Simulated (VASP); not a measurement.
Set up this calculation in VASP 6.6.1, as the native input.

```yaml
Task: single point
Functional: PBE
Potentials_or_basis: VASP PAW PBE potentials, release 64 (Pb_d, Te)
Cutoff: 520 eV
k_mesh: 4 × 4 × 4
Occupations: fermi-dirac, width 0.086 eV
Spin: no spin polarisation
Dipole_correction: no
Further_INCAR_settings: ALGO = Normal; EDIFF = 1e-06; NBANDS = 20
```

The structure of Te2Pb lies in POSCAR:

```
Te2Pb
1.0
    0.0000000000      3.7966139269      3.7966139269
    3.7966139269      0.0000000000      3.7966139269
    3.7966139269      3.7966139269      0.0000000000
Pb Te
1 2
Direct
   -0.0077185883     -0.0067461429      0.0070772274
    0.2470252488      0.2587406881      0.2354185907
    0.7633903673      0.7648830131      0.7361339746
```

One way to write it, as run:

INCAR

```
PREC = Accurate
ENCUT = 520
EDIFF = 1E-6
ISMEAR = -1
SIGMA = 0.086
LREAL = F
LASPH = T
NELM = 80
ALGO = Normal
ISIF = 2
LWAVE = F
LCHARG = T
GGA = PE
LELF = T
LVHAR = T
NBANDS = 20
```

KPOINTS

```
Automatic mesh
0
Gamma
  4 4 4
```

Potentials or basis: VASP PAW PBE potentials, release 64 (Pb_d, Te).

Run with:

```sh
$ cat potpaw_PBE.64/Pb_d/POTCAR potpaw_PBE.64/Te/POTCAR > POTCAR
$ mpirun -np 1 vasp_std > vasp.out
```

Results of the run:

```yaml
Pressure: 0.6 GPa
Largest_force: 0.224 eV/Å
Band_gap_on_the_k_mesh: zero (band 13 reaches 5.47 eV, above the bottom of band 14 at 3.81 eV)
```

Caveat: spin-orbit coupling is left out, which moves the levels of the heavy elements.

Wall time 40 s on 1 thread of AMD EPYC 9R45 96-Core Processor (Zen 5) (shared host), peak memory 0.24 GiB.
